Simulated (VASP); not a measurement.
A run of VASP 6.6.1:

The input INCAR:

```
SYSTEM = TiC
  PREC = Accurate
  ENCUT = 600
  EDIFF = 1E-8
  ISMEAR = 0
  SIGMA = 0.15
  LREAL = .False.
  LASPH = .True.
  NELM = 120
  ALGO = Normal
  ISIF = 2
  LWAVE = .False.
  LCHARG = .False.
  GGA = PE
  IVDW = 13
  IBRION = 6
  NFREE = 2
  POTIM = 0.015
  NSW = 1
  GGA_COMPAT = .False.
```

KPOINTS

```
Automatic mesh
0
Gamma
  12 12 12
  0 0 0
```

Contents of POSCAR:

```
TiC
1.0
    0.0000000000      2.1593000000      2.1593000000
    2.1593000000      0.0000000000      2.1593000000
    2.1593000000      2.1593000000      0.0000000000
Ti C
1 1
Direct
    0.0000000000      0.0000000000      0.0000000000
    0.5000000000      0.5000000000      0.5000000000
```

Potentials or basis: VASP PAW PBE potentials, release 64 (Ti_sv, C).

The run is started by

```bash
$ cat potpaw_PBE.64/Ti_sv/POTCAR potpaw_PBE.64/C/POTCAR > POTCAR
$ mpirun -np 1 vasp_std > vasp.out
```

Hardware: 1 thread of Intel(R) Xeon(R) Processor (Emerald Rapids) (shared host).

**Question.** How long does it take, and how much memory?

**Answer.** Run time: 84 s on 1 thread of Intel(R) Xeon(R) Processor (Emerald Rapids), with other jobs on the host, peak memory 0.22 GiB. Counts: scf iterations 49, k points 72.
